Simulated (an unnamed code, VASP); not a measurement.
## Two plane-wave programs on Sr4NCl8

Contents of INCAR:

```
SYSTEM = Sr4NCl8
ALGO = Normal
EDIFF = 1E-6
EDIFFG = -0.03
ENCUT = 520
GGA = PE
IBRION = 2
ISIF = 2
ISMEAR = -1
ISPIN = 2
IVDW = 12
KPAR = 2
LASPH = .True.
LCHARG = .False.
LORBIT = 11
LREAL = .False.
LWAVE = .False.
MAGMOM = 0 0 0 0 0 0 0 0 0 0 0 0 1
NELM = 150
NSW = 80
PREC = Accurate
SIGMA = 0.05
```

Contents of KPOINTS:

```
k-points
0
Gamma
  2 2 2
  0 0 0
```

The input POSCAR:

```
Sr4NCl8
1.0
    6.9710000000      0.0000000000      0.0000000000
    0.0000000000      6.9710000000      0.0000000000
    0.0000000000      0.0000000000      6.9710000000
Sr Cl N
4 8 1
Direct
    0.0000000000      0.0000000000      0.0000000000
    0.5000000000      0.5000000000      0.0000000000
    0.5000000000      0.0000000000      0.5000000000
    0.0000000000      0.5000000000      0.5000000000
    0.2500000000      0.2500000000      0.2500000000
    0.7500000000      0.7500000000      0.7500000000
    0.7500000000      0.7500000000      0.2500000000
    0.2500000000      0.2500000000      0.7500000000
    0.7500000000      0.2500000000      0.7500000000
    0.2500000000      0.7500000000      0.2500000000
    0.2500000000      0.7500000000      0.7500000000
    0.7500000000      0.2500000000      0.2500000000
    0.1243362000      0.0092281000      0.4921500000
```

Input for the unnamed code:

```yaml
crystal:
  lattice:
    - [6.971, 0.0, 0.0]
    - [0.0, 6.971, 0.0]
    - [0.0, 0.0, 6.971]
  atoms:
    - { symbol: Sr, position: [0.0, 0.0, 0.0] }
    - { symbol: Cl, position: [0.25, 0.25, 0.25] }
    - { symbol: Cl, position: [0.75, 0.75, 0.75] }
    - { symbol: Sr, position: [0.5, 0.5, 0.0] }
    - { symbol: Cl, position: [0.75, 0.75, 0.25] }
    - { symbol: Cl, position: [0.25, 0.25, 0.75] }
    - { symbol: Sr, position: [0.5, 0.0, 0.5] }
    - { symbol: Cl, position: [0.75, 0.25, 0.75] }
    - { symbol: Cl, position: [0.25, 0.75, 0.25] }
    - { symbol: Sr, position: [0.0, 0.5, 0.5] }
    - { symbol: Cl, position: [0.25, 0.75, 0.75] }
    - { symbol: Cl, position: [0.75, 0.25, 0.25] }
    - { symbol: "N", position: [0.1243362, 0.0092281, 0.49215], spin: 1.0 }
magnetization:
  spin_polarized: true
basis:
  ecutwfc: 420.0
kpoints:
  mp_grid: { grid: [2, 2, 2] }
hamiltonian:
  xc: pbe
  dispersion: d3bj
scf:
  occupations: { method: fermi_dirac, width: 0.05 }
  lower_state_search: "off"
relax:
  f_tol: 0.03
  max_steps: 60
  adjacent_minimum: "off"
```

Alike in both runs: task relaxation of the atoms; functional PBE; dispersion D3(BJ); k mesh 2 × 2 × 2; occupations fermi-dirac, width 0.05 eV; collinear spin.

|  | VASP | unnamed code |
| --- | --- | --- |
| version | VASP 6.6.1 | unnamed code |
| potentials or method | VASP PAW PBE potentials, release 64 (Sr_sv, Cl, N) | scalar-relativistic, plane waves, PAW |
| plane-wave cutoff (eV) | 520 | 420 |
| valence electrons in the cell | 101 | 101 |

```csv
,VASP,unnamed code,unnamed code less VASP
net moment per atom (μB),0.23,0.23,0.000
size of the moment on the site where the two differ most (μB),1.82,2.56,+0.737
```

Site moments also hang on the region over which each program counts them.

The k mesh is coarse, so the values compare programs but aren't converged.

Run times:

- unnamed code: 27 s of wall time on 2 threads of an Intel Xeon Platinum 8488C (Sapphire Rapids), started by `dft run input.yaml --threads 2 --pin off --max-ram 5120MiB --backend cpu --events-out ev --progress --plain --runs-dir out`.

Each run was timed once on a host shared with other jobs, which can slow it. The unnamed code's time covers its whole relaxation, of 6 steps. The unnamed code was a development build.
